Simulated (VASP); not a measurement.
# MgCd3S4 (P4/mmm) in VASP: further runs

Runs on MgCd3S4. Level: PBE. Tasks: single point.

All numbers are computed with VASP 6.6.1; they aren't measurements. Logs are shortened: lines on timing, memory, paths and dates and some standing lists are left out, and cuts for length are marked.

### Step 1. The cell of the first run

The structure is tetragonal, space group P4/mmm (No. 123). Conventional cell: a = 3.856 Å, b = 3.856 Å, c = 10.846 Å, α = 90.00°, β = 90.00°, γ = 90.00°. Within 3.5 Å of Mg (site symmetry 4/mmm) lie 6 S at 2.65 to 2.73 Å. Within 3.5 Å of Cd (site symmetry 4mm) lie 6 S at 2.69 to 2.73 Å. Cd (site symmetry 4/mmm) has 6 S at 2.73 to 2.78 Å within 3.6 Å. Within 3.5 Å of S (site symmetry 4mm) lie 1 Mg at 2.65 Å and 5 Cd at 2.73 to 2.78 Å. S (site symmetry 4/mmm) has 6 Cd at 2.73 Å within 3.6 Å. Within 3.5 Å of S (site symmetry 4/mmm) lie 2 Cd at 2.69 Å and 4 Mg at 2.73 Å.

### Step 2. Single point, PBE

Input file INCAR:

```
PREC = Accurate
ENCUT = 520
EDIFF = 1E-6
ISMEAR = 0
SIGMA = 0.1
LREAL = False
LASPH = True
NELM = 60
ALGO = Normal
ISIF = 2
LWAVE = False
LCHARG = False
GGA = PE
NBANDS = 41
```

Input file KPOINTS:

```
regular mesh
0
Gamma
  4 4 2
```

Input file POSCAR:

```
MgCd3S4
1.0
    3.8564402097      0.0000000000      0.0000000000
    0.0000000000      3.8564402097      0.0000000000
    0.0000000000      0.0000000000     10.8461647832
Mg Cd S
1 3 4
Direct
    0.0000000000      0.0000000000      0.0000000000
    0.5000000000      0.5000000000      0.2478414894
    0.0000000000      0.0000000000      0.5000000000
    0.5000000000      0.5000000000      0.7521585106
    0.0000000000      0.0000000000      0.2439413448
    0.5000000000      0.5000000000      0.5000000000
    0.0000000000      0.0000000000      0.7560586552
    0.5000000000      0.5000000000      0.0000000000
```

Potentials or basis: VASP PAW PBE potentials, release 64 (Mg, Cd, S).

Launch:

```sh
> cat potpaw_PBE.64/Mg/POTCAR potpaw_PBE.64/Cd/POTCAR potpaw_PBE.64/S/POTCAR > POTCAR
> mpirun -np 1 vasp_std > vasp.out
```

OUTCAR:

```text
PREC = Accurate
   ENCUT = 520
   EDIFF = 1E-6
   ISMEAR = 0
   LREAL = False
   LASPH = True
   NELM = 60
   ISIF = 2
   GGA = PE

 ion  position               nearest neighbor table
   1  0.000  0.000  0.000-   5 2.65   7 2.65   8 2.73   8 2.73   8 2.73   8 2.73
   2  0.500  0.500  0.248-   8 2.69   5 2.73   5 2.73   5 2.73   5 2.73   6 2.73
   3  0.000  0.000  0.500-   6 2.73   6 2.73   6 2.73   6 2.73   7 2.78   5 2.78
   4  0.500  0.500  0.752-   8 2.69   7 2.73   7 2.73   7 2.73   7 2.73   6 2.73
   5  0.000  0.000  0.244-   1 2.65   2 2.73   2 2.73   2 2.73   2 2.73   3 2.78
   6  0.500  0.500  0.500-   3 2.73   3 2.73   3 2.73   3 2.73   4 2.73   2 2.73
   7  0.000  0.000  0.756-   1 2.65   4 2.73   4 2.73   4 2.73   4 2.73   3 2.78
   8  0.500  0.500  0.000-   2 2.69   4 2.69   1 2.73   1 2.73   1 2.73   1 2.73

  LATTYP: Found a simple tetragonal cell.
 ALAT       =     3.8564402097
 C/A-ratio  =     2.8124809911

  Lattice vectors:

 A1 = (   3.8564402097,   0.0000000000,   0.0000000000)
 A2 = (   0.0000000000,   3.8564402097,   0.0000000000)
 A3 = (   0.0000000000,   0.0000000000,  10.8461647832)

Analysis of symmetry for initial positions (statically):
=====================================================================
 Subroutine PRICEL returns:
 Original cell was already a primitive cell.

 Routine SETGRP: Setting up the symmetry group for a
 simple tetragonal supercell.

 Subroutine GETGRP returns: Found 16 space group operations
 (whereof 16 operations were pure point group operations)
 out of a pool of 16 trial point group operations.

The static configuration has the point symmetry D_4h.

Analysis of symmetry for dynamics (positions and initial velocities):
=====================================================================
 Subroutine PRICEL returns:
 Original cell was already a primitive cell.

 Routine SETGRP: Setting up the symmetry group for a
 simple tetragonal supercell.

 Subroutine GETGRP returns: Found 16 space group operations
 (whereof 16 operations were pure point group operations)
 out of a pool of 16 trial point group operations.

The dynamic configuration has the point symmetry D_4h.

 Subroutine INISYM returns: Found 16 space group operations
 (whereof 16 operations are pure point group operations),
 and found     1 'primitive' translations

----------------------------------------------------------------------------------------

                                     Primitive cell

  volume of cell :     161.3056

  direct lattice vectors                    reciprocal lattice vectors
     3.856440210  0.000000000  0.000000000     0.259306497  0.000000000  0.000000000
     0.000000000  3.856440210  0.000000000     0.000000000  0.259306497  0.000000000
     0.000000000  0.000000000 10.846164783     0.000000000  0.000000000  0.092198489

  length of vectors
     3.856440210  3.856440210 10.846164783     0.259306497  0.259306497  0.092198489

  position of ions in fractional coordinates (direct lattice)
     0.000000000  0.000000000  0.000000000
     0.500000000  0.500000000  0.247841489
     0.000000000  0.000000000  0.500000000
     0.500000000  0.500000000  0.752158511
     0.000000000  0.000000000  0.243941345
     0.500000000  0.500000000  0.500000000
     0.000000000  0.000000000  0.756058655
     0.500000000  0.500000000  0.000000000

  ion indices of the primitive-cell ions
   primitive index   ion index
                 1           1
                 2           2
                 3           3
                 4           4
                 5           5
                 6           6
                 7           7
                 8           8

----------------------------------------------------------------------------------------

 KPOINTS: regular mesh

Automatic generation of k-mesh.
 Grid dimensions read from file:
 generate k-points for:    4    4    2

 Generating k-lattice:

  Cartesian coordinates                     Fractional coordinates (reciprocal lattice)
     0.064826624  0.000000000  0.000000000     0.250000000  0.000000000  0.000000000
     0.000000000  0.064826624  0.000000000     0.000000000  0.250000000  0.000000000
     0.000000000  0.000000000  0.046099244     0.000000000  0.000000000  0.500000000

  Length of vectors
     0.064826624  0.064826624  0.046099244

  Shift w.r.t. Gamma in fractional coordinates (k-lattice)
     0.000000000  0.000000000  0.000000000

 Subroutine IBZKPT returns following result:
 ===========================================

 Found     12 irreducible k-points:

 Following reciprocal coordinates:
            Coordinates               Weight
  0.000000  0.000000  0.000000      1.000000
  0.250000  0.000000  0.000000      4.000000
  0.500000  0.000000  0.000000      2.000000
  0.250000  0.250000  0.000000      4.000000
  0.500000  0.250000  0.000000      4.000000
  0.500000  0.500000  0.000000      1.000000
  0.000000  0.000000  0.500000      1.000000
[... 112 lines left out ...]
     40       9.0319      0.00000
     41       9.0862      0.00000

 k-point     4 :       0.2500    0.2500    0.0000
  band No.  band energies     occupation
      1      -9.1782      2.00000
      2      -8.7982      2.00000
      3      -8.7739      2.00000
      4      -8.4605      2.00000
      5      -4.8713      2.00000
      6      -4.8335      2.00000
[... 33 lines left out ...]
     40       9.8116      0.00000
     41       9.9006      0.00000

 k-point     5 :       0.5000    0.2500    0.0000
  band No.  band energies     occupation
      1      -8.8758      2.00000
      2      -8.7277      2.00000
      3      -8.6310      2.00000
      4      -8.4026      2.00000
      5      -4.8265      2.00000
      6      -4.7557      2.00000
[... 33 lines left out ...]
     40      10.4500      0.00000
     41      10.5447      0.00000

 k-point     6 :       0.5000    0.5000    0.0000
  band No.  band energies     occupation
      1      -8.9062      2.00000
      2      -8.7596      2.00000
      3      -8.6752      2.00000
      4      -8.2570      2.00000
      5      -4.7471      2.00000
      6      -4.7471      2.00000
[... 33 lines left out ...]
     40      10.5140      0.00000
     41      10.5168      0.00000

 k-point     7 :       0.0000    0.0000    0.5000
  band No.  band energies     occupation
      1      -9.6268      2.00000
      2      -9.4843      2.00000
      3      -8.9779      2.00000
      4      -8.6053      2.00000
      5      -4.7954      2.00000
      6      -4.7162      2.00000
[... 33 lines left out ...]
     40      11.1616      0.00000
     41      11.1823      0.00000

 k-point     8 :       0.2500    0.0000    0.5000
  band No.  band energies     occupation
      1      -9.3034      2.00000
      2      -9.1683      2.00000
      3      -8.7889      2.00000
      4      -8.4974      2.00000
      5      -4.8204      2.00000
      6      -4.7996      2.00000
[... 33 lines left out ...]
     40      10.3787      0.00000
     41      10.4510      0.00000

 k-point     9 :       0.5000    0.0000    0.5000
  band No.  band energies     occupation
      1      -8.8200      2.00000
      2      -8.6675      2.00000
      3      -8.6133      2.00000
      4      -8.5691      2.00000
      5      -4.9672      2.00000
      6      -4.9276      2.00000
[... 33 lines left out ...]
     40       9.2494      0.00000
     41       9.3673      0.00000

 k-point    10 :       0.2500    0.2500    0.5000
  band No.  band energies     occupation
      1      -9.1088      2.00000
      2      -8.9488      2.00000
      3      -8.7241      2.00000
      4      -8.4342      2.00000
      5      -4.8712      2.00000
      6      -4.7737      2.00000
[... 33 lines left out ...]
     40       9.6427      0.00000
     41       9.9897      0.00000

 k-point    11 :       0.5000    0.2500    0.5000
  band No.  band energies     occupation
      1      -8.8588      2.00000
      2      -8.7067      2.00000
      3      -8.6534      2.00000
      4      -8.4286      2.00000
      5      -4.7644      2.00000
      6      -4.7527      2.00000
[... 33 lines left out ...]
     40      10.7771      0.00000
     41      10.8401      0.00000

 k-point    12 :       0.5000    0.5000    0.5000
  band No.  band energies     occupation
      1      -8.8958      2.00000
      2      -8.7441      2.00000
      3      -8.6915      2.00000
      4      -8.2758      2.00000
      5      -4.7529      2.00000
      6      -4.7529      2.00000
[... 33 lines left out ...]
     40      11.5694      0.00000
     41      12.0968      0.00000

------------------------ aborting loop because EDIFF is reached ----------------------------------------

  FORCE on cell =-STRESS in cart. coord.  units (eV):
  Direction    XX          YY          ZZ          XY          YZ          ZX
  --------------------------------------------------------------------------------------
  -------------------------------------------------------------------------------------
  Total        0.2866679      0.2866679      0.1417764      0.0000000     -0.0000000      0.0000000
  in kB        2.8473463      2.8473463      1.4082029      0.0000000     -0.0000000      0.0000000
  external PRESSURE =       2.3676318 kB  Pullay stress =       0.0000000 kB

 VOLUME and BASIS-vectors are now :
 -----------------------------------------------------------------------------
  energy-cutoff  :      520.00
  volume of cell :      161.31
      direct lattice vectors                 reciprocal lattice vectors
     3.856440210  0.000000000  0.000000000     0.259306497  0.000000000  0.000000000
     0.000000000  3.856440210  0.000000000     0.000000000  0.259306497  0.000000000
     0.000000000  0.000000000 10.846164783     0.000000000  0.000000000  0.092198489

 POSITION                                       TOTAL-FORCE (eV/Angst)
 -----------------------------------------------------------------------------------
      0.00000      0.00000      0.00000         0.000000      0.000000      0.000000
      1.92822      1.92822      2.68813        -0.000000     -0.000000     -0.013963
      0.00000      0.00000      5.42308         0.000000      0.000000      0.000000
      1.92822      1.92822      8.15804         0.000000      0.000000      0.013963
      0.00000      0.00000      2.64583         0.000000      0.000000     -0.021454
      1.92822      1.92822      5.42308         0.000000      0.000000      0.000000
      0.00000      0.00000      8.20034         0.000000      0.000000      0.021454
      1.92822      1.92822      0.00000         0.000000      0.000000      0.000000
 -----------------------------------------------------------------------------------
    total drift:                                0.000000      0.000000      0.000000

  FREE ENERGIE OF THE ION-ELECTRON SYSTEM (eV)
  ---------------------------------------------------
  free  energy   TOTEN  =       -25.9030538753 eV

  energy  without entropy=      -25.9015970266  energy(sigma->0) =      -25.90232545
```

Run time: 42 s. Hardware: 1 thread of Intel Xeon 6975P-C (Granite Rapids), shared host; peak memory 0.29 GiB.

Results:

- Free energy: -25.9031 eV
- Pressure: 0.2 GPa
- Largest force: 0.021 eV/Å
- Band gap on the k mesh: 0.23 eV (least direct gap 1.10 eV)

Forces in eV/Å, atoms in the order of the input:
```
Mg   0.000  0.000  0.000
Cd   0.000  0.000 -0.014
Cd   0.000  0.000  0.000
Cd   0.000  0.000  0.014
S    0.000  0.000 -0.021
S    0.000  0.000  0.000
S    0.000  0.000  0.021
S    0.000  0.000  0.000
```

Levels at points of the mesh, in eV from the valence-band top:
```csv
k point,band 27,band 28,band 29,band 30,band 31,band 32,band 33,band 34,band 35,band 36
"(0.00, 0.00, 0.00)",-1.41,-1.41,-0.77,-0.69,-0.69,0.41,1.20,3.16,3.66,5.03
"(0.50, 0.00, 0.00)",-0.59,-0.21,-0.16,-0.08,0.00,3.51,3.53,4.45,4.50,5.53
"(0.50, 0.50, 0.00)",-2.85,-2.23,-2.13,-2.09,-2.09,0.23,0.83,3.50,4.02,5.46
"(0.00, 0.00, 0.50)",-1.71,-1.09,-1.09,-0.77,-0.77,0.96,1.52,2.46,3.26,5.05
"(0.50, 0.00, 0.50)",-1.10,-0.96,-0.22,-0.14,-0.10,4.13,4.22,4.29,4.53,4.85
"(0.50, 0.50, 0.50)",-2.67,-2.62,-2.49,-2.30,-2.30,1.43,1.61,1.70,3.02,5.81
```

Caveat: semilocal functionals underestimate gaps, and a narrow one can read as zero. A k mesh can miss the band edges.

### Step 3. Single point, PBE

This run uses another cell than the first one, of 22.93 Å³/atom.

Input file INCAR:

```
  PREC = Accurate
  ENCUT = 520
  EDIFF = 1E-6
  ISMEAR = 0
  SIGMA = 0.1
  LREAL = F
  LASPH = T
  NELM = 60
  ALGO = Normal
  ISIF = 2
  LWAVE = F
  LCHARG = F
  GGA = PE
  NBANDS = 41
```

Input file KPOINTS:

```
Automatic mesh
0
Gamma
  4 4 2
```

Input file POSCAR:

```
MgCd3S4
1.0
    4.0176605200      0.0000000000      0.0000000000
    0.0000000000      4.0176605200      0.0000000000
    0.0000000000      0.0000000000     11.3636600100
Mg Cd S
1 3 4
Direct
    0.0000000000      0.0000000000      0.0000000000
    0.5000000000      0.5000000000      0.2500000000
    0.0000000000      0.0000000000      0.5000000000
    0.5000000000      0.5000000000      0.7500000000
    0.0000000000      0.0000000000      0.2500000000
    0.5000000000      0.5000000000      0.5000000000
    0.0000000000      0.0000000000      0.7500000000
    0.5000000000      0.5000000000      0.0000000000
```

Potentials or basis: VASP PAW PBE potentials, release 64 (Mg, Cd, S).

Launch:

```sh
> cat potpaw_PBE.64/Mg/POTCAR potpaw_PBE.64/Cd/POTCAR potpaw_PBE.64/S/POTCAR > POTCAR
> mpirun -np 1 vasp_std > vasp.out
```

Wall time 48 s (1 thread of Intel Xeon 6975P-C (Granite Rapids), shared host); peak memory 0.3 GiB.

It converged, with:

```yaml
Free_energy: -25.3686 eV
Pressure: -6.8 GPa
Largest_force: 0.230 eV/Å
Band_gap_on_the_k_mesh: 0.21 eV (least direct gap 0.81 eV)
```

Forces in eV/Å, atoms in the order of the input:
```
Mg   0.000  0.000  0.000
Cd   0.000  0.000 -0.010
Cd   0.000  0.000  0.000
Cd   0.000  0.000  0.010
S    0.000  0.000 -0.230
S    0.000  0.000  0.000
S    0.000  0.000  0.230
S    0.000  0.000  0.000
```

Stress tensor (GPa, compression positive):
```
-6.68  0.00  0.00
 0.00 -6.68  0.00
 0.00  0.00 -7.05
```

Levels at points of the mesh, in eV from the valence-band top:
```csv
k point,band 27,band 28,band 29,band 30,band 31,band 32,band 33,band 34,band 35,band 36
"(0.00, 0.00, 0.00)",-1.04,-1.04,-0.49,-0.48,-0.48,0.33,0.89,2.73,3.18,5.36
"(0.50, 0.00, 0.00)",-0.37,-0.09,-0.05,-0.02,0.00,3.60,3.62,4.24,4.40,5.03
"(0.50, 0.50, 0.00)",-2.35,-1.70,-1.67,-1.67,-1.65,0.21,0.91,3.04,3.51,5.68
"(0.00, 0.00, 0.50)",-1.46,-0.70,-0.70,-0.62,-0.62,1.02,1.42,2.02,2.56,5.38
"(0.50, 0.00, 0.50)",-0.83,-0.74,-0.07,-0.06,-0.04,4.22,4.23,4.27,4.35,4.60
"(0.50, 0.50, 0.50)",-2.03,-2.03,-1.96,-1.93,-1.93,1.50,1.51,1.54,2.59,5.90
```

Caveat: the cell stands under tension; semilocal functionals underestimate gaps, and a narrow one can read as zero.

### Step 4. Single point, PBE

Input file INCAR:

```
PREC = Accurate
ENCUT = 520
EDIFF = 1E-6
ISMEAR = 0
SIGMA = 0.2
LREAL = F
LASPH = T
NELM = 80
ALGO = Normal
ISIF = 2
LWAVE = F
LCHARG = F
GGA = PE
NBANDS = 41
```

Input file KPOINTS:

```
regular mesh
0
Gamma
  6 6 2
```

Input file POSCAR:

```
MgCd3S4
1.0
    3.8441903386      0.0000000000      0.0000000000
    0.0000000000      3.8441903386      0.0000000000
    0.0000000000      0.0000000000     10.8938693020
Mg Cd S
1 3 4
Direct
    0.0000000000      1.0000000000      0.0000000000
    0.5000000000      0.5000000000      0.2473737369
    0.0000000000      0.0000000000      0.5000000000
    0.5000000000      0.5000000000      0.7526262631
    0.0000000000      0.0000000000      0.2438174541
    0.5000000000      0.5000000000      0.5000000000
    0.0000000000      0.0000000000      0.7561825459
    0.5000000000      0.5000000000      0.0000000000
```

Launch:

```sh
> cat potpaw_PBE.64/Mg/POTCAR potpaw_PBE.64/Cd/POTCAR potpaw_PBE.64/S/POTCAR > POTCAR
> mpirun -np 1 vasp_std > vasp.out
```

Run time: 70 s. Hardware: 1 thread of Intel Xeon 6975P-C (Granite Rapids), shared host; peak memory 0.32 GiB.

Results (log left out):

```
Free energy            : -25.9901 eV
Pressure               : 0.3 GPa
Largest force          : 0.029 eV/Å
Band gap on the k mesh : 0.25 eV (least direct gap 1.15 eV)
```

Forces on the atoms (eV/Å):
```
Mg   0.000  0.000  0.000
Cd   0.000  0.000  0.002
Cd   0.000  0.000  0.000
Cd   0.000  0.000 -0.002
S    0.000  0.000 -0.029
S    0.000  0.000  0.000
S    0.000  0.000  0.029
S    0.000  0.000  0.000
```

Stress tensor (GPa, compression positive):
```
0.31 0.00 0.00
0.00 0.31 0.00
0.00 0.00 0.20
```

Levels at points of the mesh, in eV from the valence-band top:
```
           k point  band 28  band 29  band 30  band 31  band 32  band 33  band 34  band 35
(0.00, 0.00, 0.00)    -1.40    -0.73    -0.68    -0.68     0.47     1.23     3.14     3.67
(0.50, 0.00, 0.00)    -0.17    -0.12    -0.04     0.00     3.54     3.56     4.52     4.56
(0.50, 0.50, 0.00)    -2.18    -2.12    -2.12    -2.10     0.25     0.84     3.46     4.00
(0.00, 0.00, 0.50)    -1.09    -1.09    -0.77    -0.77     1.00     1.54     2.47     3.28
(0.50, 0.00, 0.50)    -0.94    -0.18    -0.10    -0.06     4.16     4.25     4.33     4.56
(0.50, 0.50, 0.50)    -2.58    -2.44    -2.32    -2.32     1.42     1.61     1.70     3.03
```

Caveat: semilocal functionals underestimate gaps, and a narrow one can read as zero. A k mesh can miss the band edges.

### Step 5. The runs side by side

| cell | k mesh | smearing | gap on the mesh (eV) | pressure (GPa) | largest force (eV/Å) |
| --- | --- | --- | --- | --- | --- |
| a = 3.856, b = 3.856, c = 10.846 Å, 8 atoms, atomic positions A | 4 × 4 × 2 | gaussian 0.1 eV | 0.23 | 0.2 | 0.02 |
| a = 4.018, b = 4.018, c = 11.364 Å, 8 atoms, atomic positions B | 4 × 4 × 2 | gaussian 0.1 eV | 0.21 | -6.8 | 0.23 |
| a = 3.844, b = 3.844, c = 10.894 Å, 8 atoms, atomic positions C | 6 × 6 × 2 | gaussian 0.2 eV | 0.25 | 0.3 | 0.03 |

Alike in all rows: task single point; level PBE; potentials or basis VASP PAW PBE potentials, release 64 (Mg, Cd, S); no spin polarisation; cutoff (eV) 520.

Caveats: semilocal functionals underestimate gaps, and a narrow one can read as zero; the cell stands under tension (at least some runs).

Total energies depend on the potentials used, so only differences within one code and one set of settings carry meaning.
